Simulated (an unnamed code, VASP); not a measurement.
# SiC3: VASP beside the unnamed code

File INCAR:

```
SYSTEM = SiC3
PREC = Accurate
ENCUT = 1300
EDIFF = 1E-7
ISMEAR = 0
SIGMA = 0.1
LREAL = .False.
LASPH = .True.
NELM = 120
ALGO = Normal
ISIF = 3
LWAVE = .False.
LCHARG = .False.
GGA = PE
IBRION = 2
NSW = 90
EDIFFG = -0.04
GGA_COMPAT = .False.
NELMIN = 4
```

KPOINTS

```
regular mesh
0
Gamma
  6 6 2
  0 0 0
```

Contents of POSCAR:

```
SiC3
1.0
    2.7493746200      0.0000000000      0.0000000000
   -1.3746873100      2.3810282600      0.0000000000
    0.0000000000      0.0000000000      8.1936479900
Si C
1 3
Direct
    0.6666666700      0.3333333300      0.5000000000
    0.3333333300      0.6666666700      0.0000000000
    0.3333333300      0.6666666700      0.5000000000
    0.6666666700      0.3333333300      0.0000000000
```

Input for the unnamed code:

```yaml
crystal:
  lattice:
    - [2.74937462, 0.0, 0.0]
    - [-1.37468731, 2.38102826, 0.0]
    - [0.0, 0.0, 8.19364799]
  atoms:
    - { symbol: Si, position: [0.66666667, 0.33333333, 0.5] }
    - { symbol: C, position: [0.33333333, 0.66666667, 0.0] }
    - { symbol: C, position: [0.33333333, 0.66666667, 0.5] }
    - { symbol: C, position: [0.66666667, 0.33333333, 0.0] }
basis:
  ecutwfc: 420
kpoints:
  mp_grid: { grid: [6, 6, 2] }
hamiltonian:
  xc: pbe
scf:
  occupations: { method: gaussian, width: 0.1 }
  lower_state_search: "off"
output:
  forces: true
  stress: true
  eigenvalues: true
relax:
  adjacent_minimum: "off"
  f_tol: 0.04
  max_steps: 70
  cell: { stress_tol: 0.4 }
```

Alike in both runs: task relaxation of cell and atoms; functional PBE; k mesh 6 × 6 × 2; occupations gaussian, width 0.1 eV; no spin polarisation.

```csv
,VASP,unnamed code
version,VASP 6.6.1,unnamed code
potentials or method,"VASP PAW PBE potentials, release 64 (Si, C_h)","scalar-relativistic, plane waves, PAW"
plane-wave cutoff (eV),1300,420
valence electrons in the cell,16,16
```

|  | VASP | unnamed code | unnamed code less VASP |
| --- | --- | --- | --- |
| relaxed volume (Å³/atom) | 14.29 | 14.50 | +0.205 |
| relaxed length of the cell vector where the two differ most in proportion (Å) | 8.196 | 8.318 | +0.1219 |

The k mesh is coarse, so the values compare programs but aren't converged.

Time and hardware:

|  | VASP | unnamed code |
| --- | --- | --- |
| wall time | not given | 2.2 s |
| run on | 1 core | 1 thread |
| processor | Intel Xeon Platinum 8259CL (Skylake/Cascade Lake) | AMD EPYC 9B45 (Zen 5) |
| launch command | `mpirun -np 1 vasp_std > vasp.out` | `dft run input.yaml --threads 1 --pin off --max-ram 2560MiB --backend cpu --events-out ev --progress --plain --runs-dir out` |

Each run was timed once on a host shared with other jobs, which can slow it. The unnamed code's time covers its whole relaxation, of 5 steps. The unnamed code was a development build. These times show the scale of the cost.
